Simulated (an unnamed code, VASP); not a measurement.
MgO in VASP and in the unnamed code

INCAR

```
PREC     = Accurate       # precision mode
ENCUT    = 840            # plane-wave cutoff, eV
EDIFF    = 1E-6           # SCF threshold, eV
ISMEAR   = 0              # smearing method
SIGMA    = 0.1            # smearing width, eV
LREAL    = F              # projectors in reciprocal space
LASPH    = T              # aspherical terms in the spheres
NELM     = 200            # most SCF steps
ALGO     = Normal         # electronic algorithm
ISIF     = 2              # what is computed and relaxed
LWAVE    = F              # write WAVECAR
LCHARG   = F              # write CHGCAR
ISPIN    = 2              # spin polarisation
MAGMOM   = 0 1            # initial moments
LORBIT   = 11             # projections on sites
GGA      = PE             # functional
NBANDS   = 19             # bands
GGA_COMPAT= F
```

KPOINTS

```
Automatic mesh
0
Gamma
  6 6 8
```

File POSCAR:

```
MgO
1.0
    3.6416115100      0.0000000000      0.0000000000
    0.0000000000      3.6416115100      0.0000000000
    0.0000000000      0.0000000000      2.4136713000
Mg O
1 1
Direct
    0.5000000000      0.5000000000      0.0000000000
    0.0000000000      0.0000000000      0.0000000000
```

Input for the unnamed code:

```yaml
crystal:
  lattice:
    - [3.64161151, 0.0, 0.0]
    - [0.0, 3.64161151, 0.0]
    - [0.0, 0.0, 2.4136713]
  atoms:
    - { symbol: Mg, position: [0.5, 0.5, 0.0] }
    - { symbol: O, position: [0.0, 0.0, 0.0], spin: 1.0 }
basis:
  ecutwfc: 420
kpoints:
  mp_grid: { grid: [6, 6, 8] }
hamiltonian:
  xc: pbe
scf:
  occupations: { method: gaussian, width: 0.1 }
  lower_state_search: "off"
output:
  forces: true
  stress: true
  eigenvalues: true
  populations: true
magnetization:
  spin_polarized: true
```

Alike in both runs: task single point; functional PBE; k mesh 6 × 6 × 8; occupations gaussian, width 0.1 eV; collinear spin.

|  | VASP | unnamed code |
| --- | --- | --- |
| version | VASP 6.6.1 | unnamed code |
| potentials or method | VASP PAW PBE potentials, release 64 (Mg_sv, O) | scalar-relativistic, plane waves, PAW |
| plane-wave cutoff (eV) | 840 | 420 |
| valence electrons in the cell | 16 | 16 |

|  | VASP | unnamed code | unnamed code less VASP |
| --- | --- | --- | --- |
| gap on the k mesh at the Fermi level (eV) | none | none | - |
| pressure (GPa) | -10.4 | -9.8 | +0.60 |
| traceless stress, the component that is largest in VASP (GPa) | 45.69 | 43.92 | -1.771 |
| net moment per atom (μB) | 0.00 | 0.09 | +0.090 |
| size of the moment on the site where the two differ most (μB) | 0.01 | 0.21 | +0.200 |

Site moments also hang on the region over which each program counts them. A gap of «none» marks a metal or a gap that the smearing closes. The functional is the same, so the differences come from potentials, cutoffs and numerics.

Cost of the runs:

- unnamed code: 4.9 s of wall time on 1 thread of an Arm Neoverse V2, started by `dft run input.yaml --threads 1 --pin off --max-ram 2560MiB --backend cpu --events-out ev --progress --plain --runs-dir out`.

Each run was timed once on a shared host, so it is rough. A time includes anything else that the run computed. The unnamed code was a development build. These times show the scale of the cost.
